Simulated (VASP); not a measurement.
# MnCuC4N4 (P-43m) in VASP: notebook

The runs below take MnCuC4N4 through single point, with PBE.

Program: VASP 6.6.1. These are calculated values, not measurements. Logs are shortened: lines on timing, memory, paths and dates and some standing lists are left out, and cuts for length are marked.

### Step 1. The cell of the first run

The structure is cubic, space group P-43m (No. 215). Conventional cell: a = 5.850 Å, b = 5.850 Å, c = 5.850 Å, α = 90.00°, β = 90.00°, γ = 90.00°. Within 2.6 Å of Mn (site symmetry -43m) lie 4 N at 1.96 Å. Within 2.6 Å of Cu (site symmetry -43m) lie 4 C at 1.93 Å. C (site symmetry 3m) has 1 N at 1.18 Å within 1.6 Å. Within 1.6 Å of N (site symmetry 3m) lie 1 C at 1.18 Å.

### Step 2. Single point, PBE, collinear spin, ferromagnetic start

File INCAR:

```
SYSTEM = MnCuC4N4
ALGO = Normal
EDIFF = 1E-7
ENCUT = 520
GGA = PE
ISIF = 2
ISMEAR = 0
ISPIN = 2
LASPH = .True.
LCHARG = .False.
LMAXMIX = 4
LORBIT = 11
LREAL = .False.
LWAVE = .False.
MAGMOM = 4 1 0 0 0 0 0 0 0 0
NBANDS = 45
NELM = 150
PREC = Accurate
SIGMA = 0.1
```

File KPOINTS:

```
k-points
0
Gamma
  4 4 4
  0 0 0
```

File POSCAR:

```
MnCuC4N4
1.0
    5.8502760228      0.0000000000      0.0000000000
    0.0000000000      5.8502760228      0.0000000000
    0.0000000000      0.0000000000      5.8502760228
Mn Cu C N
1 1 4 4
Direct
    0.5000000000      0.5000000000      0.5000000000
    0.0000000000      0.0000000000      0.0000000000
    0.1906229088      0.1906229088      0.1906229088
    0.1906229088      0.8093770912      0.8093770912
    0.8093770912      0.1906229088      0.8093770912
    0.8093770912      0.8093770912      0.1906229088
    0.3066652508      0.3066652508      0.3066652508
    0.3066652508      0.6933347492      0.6933347492
    0.6933347492      0.3066652508      0.6933347492
    0.6933347492      0.6933347492      0.3066652508
```

Potentials or basis: VASP PAW PBE potentials, release 64 (Mn_pv, Cu, C, N).

Command:

```console
$ cat potpaw_PBE.64/Mn_pv/POTCAR potpaw_PBE.64/Cu/POTCAR potpaw_PBE.64/C/POTCAR potpaw_PBE.64/N/POTCAR > POTCAR
$ mpirun -np 1 vasp_std > vasp.out
```

OUTCAR:

```text
SYSTEM = MnCuC4N4
   EDIFF = 1E-7
   ENCUT = 520
   GGA = PE
   ISIF = 2
   ISMEAR = 0
   ISPIN = 2
   LASPH = .True.
   LORBIT = 11
   LREAL = .False.
   NELM = 150
   PREC = Accurate

 ion  position               nearest neighbor table
   1  0.500  0.500  0.500-   7 1.96   8 1.96   9 1.96  10 1.96
   2  0.000  0.000  0.000-   3 1.93   4 1.93   5 1.93   6 1.93
   3  0.191  0.191  0.191-   7 1.18   2 1.93
   4  0.191  0.809  0.809-   8 1.18   2 1.93
   5  0.809  0.191  0.809-   9 1.18   2 1.93
   6  0.809  0.809  0.191-  10 1.18   2 1.93
   7  0.307  0.307  0.307-   3 1.18   1 1.96
   8  0.307  0.693  0.693-   4 1.18   1 1.96
   9  0.693  0.307  0.693-   5 1.18   1 1.96
  10  0.693  0.693  0.307-   6 1.18   1 1.96

  LATTYP: Found a simple cubic cell.
 ALAT       =     5.8502760228

  Lattice vectors:

 A1 = (   5.8502760228,   0.0000000000,   0.0000000000)
 A2 = (   0.0000000000,   5.8502760228,   0.0000000000)
 A3 = (   0.0000000000,   0.0000000000,   5.8502760228)

Analysis of symmetry for initial positions (statically):
=====================================================================
 Subroutine PRICEL returns:
 Original cell was already a primitive cell.

 Routine SETGRP: Setting up the symmetry group for a
 simple cubic supercell.

 Subroutine GETGRP returns: Found 24 space group operations
 (whereof 24 operations were pure point group operations)
 out of a pool of 48 trial point group operations.

The static configuration has the point symmetry T_d .

Analysis of symmetry for dynamics (positions and initial velocities):
=====================================================================
 Subroutine PRICEL returns:
 Original cell was already a primitive cell.

 Routine SETGRP: Setting up the symmetry group for a
 simple cubic supercell.

 Subroutine GETGRP returns: Found 24 space group operations
 (whereof 24 operations were pure point group operations)
 out of a pool of 48 trial point group operations.

The dynamic configuration has the point symmetry T_d .

Analysis of structural, dynamic, and magnetic symmetry:
=====================================================================
 Subroutine PRICEL returns:
 Original cell was already a primitive cell.

 Routine SETGRP: Setting up the symmetry group for a
 simple cubic supercell.

 Subroutine GETGRP returns: Found 24 space group operations
 (whereof 24 operations were pure point group operations)
 out of a pool of 48 trial point group operations.

The overall configuration has the point symmetry T_d .

 Subroutine INISYM returns: Found 24 space group operations
 (whereof 24 operations are pure point group operations),
 and found     1 'primitive' translations

----------------------------------------------------------------------------------------

                                     Primitive cell

  volume of cell :     200.2300

  direct lattice vectors                    reciprocal lattice vectors
     5.850276023  0.000000000  0.000000000     0.170932106  0.000000000  0.000000000
     0.000000000  5.850276023  0.000000000     0.000000000  0.170932106  0.000000000
     0.000000000  0.000000000  5.850276023     0.000000000  0.000000000  0.170932106

  length of vectors
     5.850276023  5.850276023  5.850276023     0.170932106  0.170932106  0.170932106

  position of ions in fractional coordinates (direct lattice)
     0.500000000  0.500000000  0.500000000
     0.000000000  0.000000000  0.000000000
     0.190622909  0.190622909  0.190622909
     0.190622909  0.809377091  0.809377091
     0.809377091  0.190622909  0.809377091
     0.809377091  0.809377091  0.190622909
     0.306665251  0.306665251  0.306665251
     0.306665251  0.693334749  0.693334749
     0.693334749  0.306665251  0.693334749
     0.693334749  0.693334749  0.306665251

  ion indices of the primitive-cell ions
   primitive index   ion index
                 1           1
                 2           2
                 3           3
                 4           4
                 5           5
                 6           6
                 7           7
                 8           8
                 9           9
                10          10

----------------------------------------------------------------------------------------

 KPOINTS: k-points

Automatic generation of k-mesh.
 Grid dimensions read from file:
 generate k-points for:    4    4    4

 Generating k-lattice:

  Cartesian coordinates                     Fractional coordinates (reciprocal lattice)
     0.042733026  0.000000000  0.000000000     0.250000000  0.000000000  0.000000000
     0.000000000  0.042733026  0.000000000     0.000000000  0.250000000  0.000000000
     0.000000000  0.000000000  0.042733026     0.000000000  0.000000000  0.250000000

  Length of vectors
     0.042733026  0.042733026  0.042733026

  Shift w.r.t. Gamma in fractional coordinates (k-lattice)
     0.000000000  0.000000000  0.000000000

 Subroutine IBZKPT returns following result:
 ===========================================

 Found     10 irreducible k-points:

 Following reciprocal coordinates:
            Coordinates               Weight
  0.000000  0.000000  0.000000      1.000000
  0.250000  0.000000  0.000000      6.000000
  0.500000  0.000000  0.000000      3.000000
  0.250000  0.250000  0.000000     12.000000
  0.500000  0.250000  0.000000     12.000000
  0.500000  0.500000  0.000000      3.000000
  0.250000  0.250000  0.250000      8.000000
  0.500000  0.250000  0.250000     12.000000
  0.500000  0.500000  0.250000      6.000000
  0.500000  0.500000  0.500000      1.000000
   k-points           NKPTS =     10   k-points in BZ     NKDIM =     10   number of bands    NBANDS=     45
   number of dos      NEDOS =    301   number of ions     NIONS =     10
   total plane-waves  NPLWV = 110592
   dimension x,y,z NGX =    48 NGY =   48 NGZ =   48
   dimension x,y,z NGXF=    96 NGYF=   96 NGZF=   96
   ions per type =               1   1   4   4
   NGX,Y,Z   is equivalent  to a cutoff of  13.64, 13.64, 13.64 a.u.
   NGXF,Y,Z  is equivalent  to a cutoff of  27.28, 27.28, 27.28 a.u.
 SYSTEM =  MnCuC4N4
   PREC   = accura    normal or accurate (medium, high low for compatibility)
   ISTART =      0    job   : 0-new  1-cont  2-samecut
   ICHARG =      2    charge: 1-file 2-atom 10-const
   ISPIN  =      2    spin polarized calculation?
   LNONCOLLINEAR =      F non collinear calculations
   LSORBIT =      F    spin-orbit coupling
   LASPH  =      T    aspherical Exc in radial PAW
   ENCUT  =  520.0 eV  38.22 Ry    6.18 a.u.  10.88 10.88 10.88*2*pi/ulx,y,z
   NELM   =    150;   NELMIN=  2; NELMDL= -5     # of ELM steps
   EDIFF  = 0.1E-06   stopping-criterion for ELM
   LREAL  =      F    real-space projection
   EDIFFG = 0.1E-05   stopping-criterion for IOM
   NSW    =      0    number of steps for IOM
   IBRION =     -1    ionic relax: 0-MD 1-quasi-New 2-CG
   NFREE  =      0    steps in history (QN), initial steepest desc. (CG)
   ISIF   =      2    stress and relaxation
   ISYM   =      2    0-nonsym 1-usesym 2-fastsym
   POTIM  = 0.5000    time-step for ionic-motion
   TEBEG  =    0.0;   TEEND  =   0.0 temperature during run
   PSTRESS=    0.0 pullay stress
   NELECT =      60.0000    total number of electrons
   NUPDOWN=      -1.0000    fix difference up-down
   EMIN   =  10.00;   EMAX   =-10.00  energy-range for DOS
   EFERMI =   0.00;   METHOD = LEGACY
   ISMEAR =     0;   SIGMA  =   0.10  broadening in eV -4-tet -1-fermi 0-gaus
   EFERMI_NEDOS =   21; number of points for ismear=-14 and -15
   IALGO  =     38    algorithm
   IMIX   =      4    mixing-type and parameters
     AMIX     =   0.40;   BMIX     =  1.00
     AMIX_MAG =   1.60;   BMIX_MAG =  1.00
  volume/ion in A,a.u.               =      20.02       135.12
  Fermi-wavevector in a.u.,A,eV,Ry     =   1.095508  2.070210 16.328866  1.200138
  Thomas-Fermi vector in A             =   2.231833
   LORBIT       =     11    0 simple, 1 ext, 2 COOP (PROOUT), +10 PAW based schemes
   GGA     = PE    functional components
   LHFCALC =     F    Hartree Fock is set to
   AEXX    =    0.0000 exact exchange contribution
   IVDW    =     0    specifies the selected vdW correction
   LEPSILON=     F    determine dielectric tensor
   LRPA    =     F    only Hartree local field effects (RPA)
 spin polarized calculation
 Gauss-broadening in eV      SIGMA  =   0.10
  energy-cutoff  :      520.00
  volume of cell :      200.23
 maximum number of plane-waves:      5449
 NGX is ok and might be reduce to    48

 number of electron      59.9999992 magnetization       3.9999652

 Free energy of the ion-electron system (eV)
  ---------------------------------------------------
  ext. energy  EPLUGINS =         0.00000000
  ---------------------------------------------------
  free energy    TOTEN  =       -78.89071995 eV

  energy without entropy =      -78.87272717  energy(sigma->0) =      -78.88172356

 E-fermi :  -1.5889     XC(G=0):  -7.2391

 val. band max:       -1.6897101625   @ k =   0.5000   0.5000   0.2500
 cond. band min:      -1.5338055032   @ k =   0.2500   0.2500   0.2500
 fundamental gap:      0.1559046593
 Fermi energy:        -1.5888686387

 spin component 1

 k-point     1 :       0.0000    0.0000    0.0000
  band No.  band energies     occupation
      1     -51.5549      1.00000
      2     -51.5549      1.00000
      3     -51.5549      1.00000
      4     -18.6414      1.00000
      5     -18.5079      1.00000
      6     -18.5079      1.00000
[... 34 lines left out ...]
     41       4.5672      0.00000
     42       4.5672      0.00000
[... 363 lines left out ...]
      1     -51.5548      1.00000
      2     -51.5548      1.00000
      3     -51.5548      1.00000
      4     -18.5857      1.00000
      5     -18.5249      1.00000
      6     -18.5249      1.00000
[... 34 lines left out ...]
     41       4.4654      0.00000
     42       6.5939      0.00000
 Fermi energy:        -1.5888686387

 spin component 2

 k-point     1 :       0.0000    0.0000    0.0000
  band No.  band energies     occupation
      1     -47.3479      1.00000
      2     -47.3479      1.00000
      3     -47.3479      1.00000
      4     -18.6151      1.00000
      5     -18.4848      1.00000
      6     -18.4848      1.00000
[... 34 lines left out ...]
     41       4.6416      0.00000
     42       4.6416      0.00000
[... 363 lines left out ...]
      1     -47.3479      1.00000
      2     -47.3479      1.00000
      3     -47.3479      1.00000
      4     -18.5598      1.00000
      5     -18.5018      1.00000
      6     -18.5018      1.00000
[... 34 lines left out ...]
     41       4.5426      0.00000
     42       6.7483      0.00000
 [bands above 42 left out]

------------------------ aborting loop because EDIFF is reached ----------------------------------------

  FORCE on cell =-STRESS in cart. coord.  units (eV):
  Direction    XX          YY          ZZ          XY          YZ          ZX
  --------------------------------------------------------------------------------------
  -------------------------------------------------------------------------------------
  Total        0.5064549      0.5064549      0.5064549      0.0000000      0.0000000     -0.0000000
  in kB        4.0524934      4.0524934      4.0524934      0.0000000      0.0000000     -0.0000000
  external PRESSURE =       4.0524934 kB  Pullay stress =       0.0000000 kB

 VOLUME and BASIS-vectors are now :
 -----------------------------------------------------------------------------
  energy-cutoff  :      520.00
  volume of cell :      200.23
      direct lattice vectors                 reciprocal lattice vectors
     5.850276023  0.000000000  0.000000000     0.170932106  0.000000000  0.000000000
     0.000000000  5.850276023  0.000000000     0.000000000  0.170932106  0.000000000
     0.000000000  0.000000000  5.850276023     0.000000000  0.000000000  0.170932106

 POSITION                                       TOTAL-FORCE (eV/Angst)
 -----------------------------------------------------------------------------------
      2.92514      2.92514      2.92514        -0.000000     -0.000000      0.000000
      0.00000      0.00000      0.00000         0.000000     -0.000000      0.000000
      1.11520      1.11520      1.11520        -0.163056     -0.163056     -0.163056
      1.11520      4.73508      4.73508        -0.163056      0.163056      0.163056
      4.73508      1.11520      4.73508         0.163056     -0.163056      0.163056
      4.73508      4.73508      1.11520         0.163056      0.163056     -0.163056
      1.79408      1.79408      1.79408         0.177152      0.177152      0.177152
      1.79408      4.05620      4.05620         0.177152     -0.177152     -0.177152
      4.05620      1.79408      4.05620        -0.177152      0.177152     -0.177152
      4.05620      4.05620      1.79408        -0.177152     -0.177152      0.177152
 -----------------------------------------------------------------------------------
    total drift:                               -0.000000     -0.000000     -0.000000

  FREE ENERGIE OF THE ION-ELECTRON SYSTEM (eV)
  ---------------------------------------------------
  free  energy   TOTEN  =       -78.8907199528 eV

  energy  without entropy=      -78.8727271662  energy(sigma->0) =      -78.88172356

 total charge

# of ion       s       p       d       tot
------------------------------------------
    1        0.294   6.325   4.854  11.474
    2        0.464   0.653   9.029  10.145
    3        0.969   1.576   0.000   2.545
    4        0.969   1.576   0.000   2.545
    5        0.969   1.576   0.000   2.545
    6        0.969   1.576   0.000   2.545
    7        1.301   2.608   0.000   3.910
    8        1.301   2.608   0.000   3.910
    9        1.301   2.608   0.000   3.910
   10        1.301   2.608   0.000   3.910
--------------------------------------------------
tot          9.840  23.715  13.883  47.438

 magnetization (x)

# of ion       s       p       d       tot
------------------------------------------
    1        0.020   0.069   3.770   3.859
    2       -0.001  -0.031  -0.202  -0.235
    3        0.002   0.036   0.000   0.039
    4        0.002   0.036   0.000   0.039
    5        0.002   0.036   0.000   0.039
    6        0.002   0.036   0.000   0.039
    7        0.003  -0.036   0.000  -0.033
    8        0.003  -0.036   0.000  -0.033
    9        0.003  -0.036   0.000  -0.033
   10        0.003  -0.036   0.000  -0.033
--------------------------------------------------
tot          0.041   0.039   3.568   3.647
```

Run time: 11 min. Hardware: 1 thread of Intel Xeon 8481C, shared host; peak memory 0.48 GiB.

Results:

| Quantity | Value |
| --- | --- |
| Free energy | -78.8907 eV |
| Pressure | 0.4 GPa |
| Largest force | 0.307 eV/Å |
| Band gap on the k mesh | zero (filled and empty bands overlap) |
| Net moment | 4.00 μB per cell |
| Site moments | Mn +3.86; Cu -0.23; C +0.04; N -0.03 μB |
| Valence electrons inside the program's atomic spheres | Mn 11.47; Cu 10.14; C 2.54; N 3.91 |

Forces on the atoms (eV/Å):
```
Mn   0.000  0.000  0.000
Cu   0.000  0.000  0.000
C   -0.163 -0.163 -0.163
C   -0.163  0.163  0.163
C    0.163 -0.163  0.163
C    0.163  0.163 -0.163
N    0.177  0.177  0.177
N    0.177 -0.177 -0.177
N   -0.177  0.177 -0.177
N   -0.177 -0.177  0.177
```

With open d or f shells a metallic result of PBE can be an artefact of self-interaction; +U or a hybrid may open a gap.

### Step 3. Single point, PBE, collinear spin, ferromagnetic start

This run uses another cell than the first one, of 20.63 Å³/atom.

File INCAR:

```
ALGO = Normal ; EDIFF = 1E-6
ENCUT = 520 ; GGA = PE
ISIF = 2 ; ISMEAR = 0
ISPIN = 2 ; LASPH = T
LCHARG = T ; LELF = T
LMAXMIX = 4 ; LORBIT = 11
LREAL = F ; LVHAR = T
LWAVE = F ; MAGMOM = 4 1 0 0 0 0 0 0 0 0
NBANDS = 45 ; NELM = 150
PREC = Accurate ; SIGMA = 0.1
```

File KPOINTS:

```
k-points
0
Gamma
  4 4 4
```

File POSCAR:

```
MnCuC4N4
1.0
    5.9086026500      0.0000000000      0.0000000000
    0.0000000000      5.9086026500      0.0000000000
    0.0000000000      0.0000000000      5.9086026500
Mn Cu C N
1 1 4 4
Direct
    0.5000000000      0.5000000000      0.5000000000
    0.0000000000      0.0000000000      0.0000000000
    0.1873167900      0.1873167900      0.1873167900
    0.1873167900      0.8126832100      0.8126832100
    0.8126832100      0.1873167900      0.8126832100
    0.8126832100      0.8126832100      0.1873167900
    0.3016415900      0.3016415900      0.3016415900
    0.3016415900      0.6983584100      0.6983584100
    0.6983584100      0.3016415900      0.6983584100
    0.6983584100      0.6983584100      0.3016415900
```

Potentials or basis: VASP PAW PBE potentials, release 64 (Mn_pv, Cu, C, N).

Command:

```console
$ cat potpaw_PBE.64/Mn_pv/POTCAR potpaw_PBE.64/Cu/POTCAR potpaw_PBE.64/C/POTCAR potpaw_PBE.64/N/POTCAR > POTCAR
$ mpirun -np 1 vasp_std > vasp.out
```

It took 6.5 min on 1 thread of Intel Xeon 8481C, shared host; peak memory 0.49 GiB.

It converged, with:

```
Free energy                                           : -78.7893 eV
Pressure                                              : 0.2 GPa
Largest force                                         : 1.305 eV/Å
Band gap on the k mesh                                : zero (filled and empty bands overlap)
Net moment                                            : 4.00 μB per cell
Site moments                                          : Mn +4.05; Cu -0.30; C +0.02; N -0.03 μB
Valence electrons inside the program's atomic spheres : Mn 11.34; Cu 10.18; C 2.56; N 3.90
```

Forces on the atoms (eV/Å):
```
Mn   0.000  0.000  0.000
Cu   0.000  0.000  0.000
C   -0.290 -0.290 -0.290
C   -0.290  0.290  0.290
C    0.290 -0.290  0.290
C    0.290  0.290 -0.290
N    0.754  0.754  0.754
N    0.754 -0.754 -0.754
N   -0.754  0.754 -0.754
N   -0.754 -0.754  0.754
```

Levels at points of the mesh, in eV from the Fermi level:
Spin up:
```
           k point  band 29  band 30  band 31  band 32  band 33  band 34  band 35  band 36
(0.00, 0.00, 0.00)    -0.63    -0.63    -0.40    -0.40    -0.40     4.84     4.84     4.84
(0.50, 0.00, 0.00)    -0.95    -0.49    -0.23     0.10     0.10     4.87     4.87     5.15
(0.50, 0.50, 0.00)    -0.91    -0.52    -0.26     0.08     0.08     5.13     5.14     5.21
(0.50, 0.50, 0.50)    -0.60    -0.60    -0.37    -0.37    -0.37     5.23     5.23     5.23
```
Spin down:
```
           k point  band 25  band 26  band 27  band 28  band 29  band 30  band 31  band 32
(0.00, 0.00, 0.00)    -1.96    -0.63    -0.63    -0.63     2.04     2.04     2.43     2.43
(0.50, 0.00, 0.00)    -1.76    -0.68    -0.58    -0.58     2.05     2.10     2.60     2.67
(0.50, 0.50, 0.00)    -1.69    -0.68    -0.55    -0.55     2.07     2.09     2.59     2.71
(0.50, 0.50, 0.50)    -1.87    -0.61    -0.61    -0.61     2.06     2.06     2.58     2.58
```

Caveat: forces of over 1 eV/Å act on the atoms, so gaps and moduli don't describe the material at rest. With open d or f shells a metallic result of PBE can be an artefact of self-interaction; +U or a hybrid may open a gap.

The gap in the log of VASP goes by the Fermi energy; the results here count the filled bands.